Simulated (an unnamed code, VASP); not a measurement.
## B2P3: VASP beside the unnamed code

File INCAR:

```
PREC     = Accurate       # precision mode
ENCUT    = 600            # plane-wave cutoff, eV
EDIFF    = 1E-6           # SCF threshold, eV
ISMEAR   = 0              # smearing method
SIGMA    = 0.1            # smearing width, eV
LREAL    = False          # projectors in reciprocal space
LASPH    = True           # aspherical terms in the spheres
NELM     = 60             # most SCF steps
ALGO     = Normal         # electronic algorithm
ISIF     = 3              # what is computed and relaxed
LWAVE    = False          # write WAVECAR
LCHARG   = False          # write CHGCAR
GGA      = PE             # functional
IBRION   = 2              # ionic algorithm
NSW      = 90             # ionic steps
EDIFFG   = -0.04          # ionic threshold
```

KPOINTS

```
Automatic mesh
0
Gamma
  6 6 4
```

POSCAR

```
B2P3
1.0
    2.3875914100     -2.6539248000      0.0000000000
    2.3875914100      2.6539248000      0.0000000000
    0.0000000000      0.0000000000      5.9341119500
B P
2 3
Direct
    0.0000000000      0.0000000000      0.3166697300
    0.0000000000      0.0000000000      0.6833302700
    0.0000000000      0.0000000000      0.0000000000
    0.0000000000      0.5000000000      0.0000000000
    0.5000000000      0.0000000000      0.0000000000
```

Input for the unnamed code:

```yaml
crystal:
  lattice:
    - [2.38759141, -2.6539248, 0.0]
    - [2.38759141, 2.6539248, 0.0]
    - [0.0, 0.0, 5.93411195]
  atoms:
    - { symbol: B, position: [0.0, 0.0, 0.31666973] }
    - { symbol: B, position: [0.0, 0.0, 0.68333027] }
    - { symbol: P, position: [0.0, 0.0, 0.0] }
    - { symbol: P, position: [0.0, 0.5, 0.0] }
    - { symbol: P, position: [0.5, 0.0, 0.0] }
basis:
  ecutwfc: 420
kpoints:
  mp_grid: { grid: [6, 6, 4] }
hamiltonian:
  xc: pbe
scf:
  occupations: { method: gaussian, width: 0.1 }
  lower_state_search: "off"
output:
  forces: true
  stress: true
  eigenvalues: true
relax:
  adjacent_minimum: "off"
  f_tol: 0.04
  max_steps: 70
  cell: { stress_tol: 0.4 }
```

Alike in both runs: task relaxation of cell and atoms; functional PBE; k mesh 6 × 6 × 4; occupations gaussian, width 0.1 eV; no spin polarisation.

```csv
,VASP,unnamed code
version,VASP 6.6.1,unnamed code
potentials or method,"VASP PAW PBE potentials, release 64 (B, P), cutoff 600 eV","scalar-relativistic, plane waves, PAW"
valence electrons in the cell,21,21
```

The unnamed code gave:

| Property | Result |
| --- | --- |
| gap on the k mesh at the Fermi level, each at its own relaxed structure (eV) | none |
| relaxed volume (Å³/atom) | 20.84 |
| relaxed cell length with the largest relative difference (Å) | 5.066 |

Question: Which values does VASP return?

Answer: gap on the k mesh at the Fermi level, each at its own relaxed structure (eV): none; relaxed volume (Å³/atom): 20.55; relaxed cell length with the largest relative difference (Å): 5.012.

A gap of «none» marks a metal or a gap that the smearing closes.

Noted on VASP's run: the volume moved by over 15 %.

Run times:

- unnamed code: 150 s of wall time on 1 thread of an AMD EPYC (Zen 3), started by `dft run input.yaml --threads 1 --pin off --max-ram 2560MiB --backend cpu --events-out ev --progress --plain --runs-dir out`.

Each run was timed once on a host shared with other jobs, which can slow it. The unnamed code's time covers its whole relaxation, of 21 steps. The unnamed code was a development build. These times show the scale of the cost.
